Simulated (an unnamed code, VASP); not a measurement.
**Two plane-wave programs on AlN**

```
Al N
1.0
    -1.63784    2.83682    0.00000
     0.00000    0.00000    4.10063
     4.91352    2.83682    0.00000
Al N
4 4
Direct
  0.42565 0.75000 0.06617
  0.00000 0.75000 0.66667
  0.00000 0.25000 0.33333
  0.50000 0.25000 0.83333
  0.50000 0.25000 0.16667
  0.00000 0.25000 0.66667
  0.00000 0.75000 0.33333
  0.50000 0.75000 0.83333
```

Alike in both runs: task single point; functional LDA; k mesh 8 × 6 × 4; occupations gaussian, width 0.05 eV; no spin polarisation.

|  | VASP | unnamed code |
| --- | --- | --- |
| version | VASP 6.6.1 | unnamed code |
| potentials or method | VASP PAW LDA potentials, release 64 (Al, N), cutoff 520 eV | scalar-relativistic, plane waves, PAW |
| valence electrons in the cell | 32 | 32 |

|  | VASP | unnamed code | unnamed code less VASP |
| --- | --- | --- | --- |
| gap on the k mesh at the Fermi level (eV) | 1.56 | 1.55 | -0.009 |
| least direct gap on the mesh (eV) | 1.62 | 1.61 | -0.011 |
| pressure (GPa) | 26.5 | 26.0 | -0.51 |
| traceless stress, the component that is largest in VASP (GPa) | 42.70 | 42.73 | +0.030 |
| rms of the force components (eV/Å) | 9.592 | 9.632 | +0.0396 |

LDA's correlation is that of Perdew and Zunger in VASP and of Perdew and Wang (1992) in the unnamed code. Atom by atom the forces differ by 0.043 eV/Å (rms over components).

Run times:

- unnamed code: 12 s of wall time on 2 threads of an Arm Neoverse N1, started by `dft run input.yaml --threads 2 --pin off --max-ram 4096MiB --backend cpu --events-out ev --progress --plain --runs-dir out`.

Each run was timed once on a host shared with other jobs, which can slow it. A time includes anything else that the run computed. The unnamed code was a development build.
